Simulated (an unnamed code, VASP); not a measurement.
One calculation of Zn, two programs

```
Zn
1.0
     2.54893    0.00000    0.00000
    -1.27447    2.20744    0.00000
     0.00000    0.00000    4.86216
Zn
2
Cartesian
  0.0000 1.4716 1.2155
  1.2745 0.7358 3.6466
```

Alike in both runs: task relaxation of cell and atoms; functional LDA; k mesh 15 × 15 × 8; occupations fermi-dirac, width 0.15 eV; no spin polarisation.

```csv
,VASP,unnamed code
version,VASP 6.6.1,unnamed code
potentials or method,"VASP PAW LDA potentials, release 64 (Zn), cutoff 600 eV","scalar-relativistic, plane waves, PAW"
valence electrons in the cell,24,24
```

```csv
,VASP,unnamed code,unnamed code less VASP
"gap on the k mesh at the Fermi level, each at its own relaxed structure (eV)",none,none,-
relaxed volume (Å³/atom),13.77,13.69,-0.078
relaxed cell length with the largest relative difference (Å),2.556,2.550,-0.0064
```

LDA's correlation is that of Perdew and Zunger in VASP and of Perdew and Wang (1992) in the unnamed code. A gap of «none» marks a metal or a gap that the smearing closes.

Cost of the runs:

- unnamed code: 3.5 s of wall time on 4 threads of an Arm Neoverse V2, started by `dft run input.yaml --threads 4 --pin off --max-ram 10240MiB --backend cpu --events-out ev --progress --plain --runs-dir out`.

Each run was timed once on a host shared with other jobs, which can slow it. The unnamed code's time covers its whole relaxation, of 4 steps. The unnamed code was a development build. These times show the scale of the cost.
